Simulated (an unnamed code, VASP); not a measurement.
## Bi2O: VASP beside the unnamed code

```
Bi O
1.0
     7.91342    0.00000    0.00000
    -3.95671    6.85322    0.00000
     0.00000    0.00000    4.75148
Bi O
6 3
Direct
  0.44706 0.24542 0.28970
  0.75458 0.20164 0.95637
  0.79836 0.55294 0.62304
  0.24542 0.44706 0.71030
  0.20164 0.75458 0.04363
  0.55294 0.79836 0.37696
  0.51419 0.00000 0.66667
  0.00000 0.51419 0.33333
  0.48581 0.48581 0.00000
```

Alike in both runs: functional PBE; k mesh 3 × 3 × 4; occupations gaussian, width 0.1 eV; no spin polarisation.

The unnamed code relaxed the structure, and its values are those at the end. VASP's run is a single point on that final structure, the one shown.

```csv
,VASP,unnamed code
version,VASP 6.6.1,unnamed code
potentials or method,"VASP PAW PBE potentials, release 64 (Bi_d, O)","scalar-relativistic, plane waves, PAW"
plane-wave cutoff (eV),600,420
valence electrons in the cell,108,108
```

VASP gave:

| Item | Value |
| --- | --- |
| gap on the k mesh at the Fermi level (eV) | none |
| pressure (GPa) | 0.2 |
| rms of the force components (eV/Å) | 0.018 |

**Question.** Which values does the unnamed code return?

**Answer.** gap on the k mesh at the Fermi level (eV): none; pressure (GPa): 0.2; rms of the force components (eV/Å): 0.003.

A gap of «none» marks a metal or a gap that the smearing closes.

Spin-orbit coupling is off throughout.

How long it took:

|  | VASP | unnamed code |
| --- | --- | --- |
| wall time | not given | 6.3 min |
| run on | 1 core | 1 thread |
| processor | virtual AMD Turin | Arm Neoverse V1 |
| launch command | `mpirun -np 1 vasp_std > vasp.out` | `dft run input.yaml --threads 1 --pin off --max-ram 2560MiB --backend cpu --events-out ev --progress --plain --runs-dir out` |

Each time is that of a single run on a shared host, so it is rough. The unnamed code's time covers its whole relaxation, of 20 steps. The unnamed code was a development build. These times show the scale of the cost.
